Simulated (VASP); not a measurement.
Wanted: the native input for a VASP 6.6.1 run.

| Item | Value |
| --- | --- |
| Task | single point |
| Functional | PBE |
| Potentials or basis | VASP PAW PBE potentials, release 64 (Na_pv, Ag, S) |
| Cutoff | 500 eV |
| k mesh | 3 × 3 × 2 |
| Occupations | gaussian, width 0.15 eV |
| Spin | no spin polarisation |
| Dipole correction | no |
| Further INCAR settings | ALGO = Normal; EDIFF = 1e-06; NBANDS = 38 |

The structure of Na4AgS3 lies in POSCAR:

```
Na4AgS3
1.0
    6.2442389389      0.0000000000      0.0000000000
   -3.1221194695      5.4076695484      0.0000000000
    0.0000000000      0.0000000000      5.4757564111
Na Ag S
4 1 3
Direct
    0.0000000000      0.0000000000      0.3795903234
    0.5000000000      0.0000000000      0.9400793852
    0.0000000000      0.5000000000      0.9400793852
    0.5000000000      0.5000000000      0.9400793852
    0.0000000000      0.0000000000      0.8759080633
    0.5000000000      0.0000000000      0.4385238126
    0.0000000000      0.5000000000      0.4385238126
    0.5000000000      0.5000000000      0.4385238126
```

The cell was generated, and may not be a known phase.

The input as run:

INCAR

```
SYSTEM = Na4AgS3
PREC = Accurate
ENCUT = 500
EDIFF = 1E-6
ISMEAR = 0
SIGMA = 0.15
LREAL = .FALSE.
LASPH = .TRUE.
NELM = 120
ALGO = Normal
ISIF = 2
LWAVE = .FALSE.
LCHARG = .FALSE.
GGA = PE
NBANDS = 38
GGA_COMPAT = .FALSE.
```

KPOINTS

```
regular mesh
0
G
  3 3 2
  0 0 0
```

Potentials or basis: VASP PAW PBE potentials, release 64 (Na_pv, Ag, S).

Run with:

```bash
$ cat potpaw_PBE.64/Na_pv/POTCAR potpaw_PBE.64/Ag/POTCAR potpaw_PBE.64/S/POTCAR > POTCAR
$ mpirun -np 1 vasp_std > vasp.out
```

It gave:

| Property | Result |
| --- | --- |
| Pressure | -0.3 GPa |
| Largest force | 0.066 eV/Å |
| Band gap on the k mesh | zero (an odd number of electrons rules out a gap without spin polarisation) |

Caveat: the k points lie up to 0.57 Å⁻¹ apart, too coarse for converged energies and pressures of a metal.

Wall time 39 s on 1 thread of Intel Xeon 8481C, with other jobs on the host, peak memory 0.3 GiB.
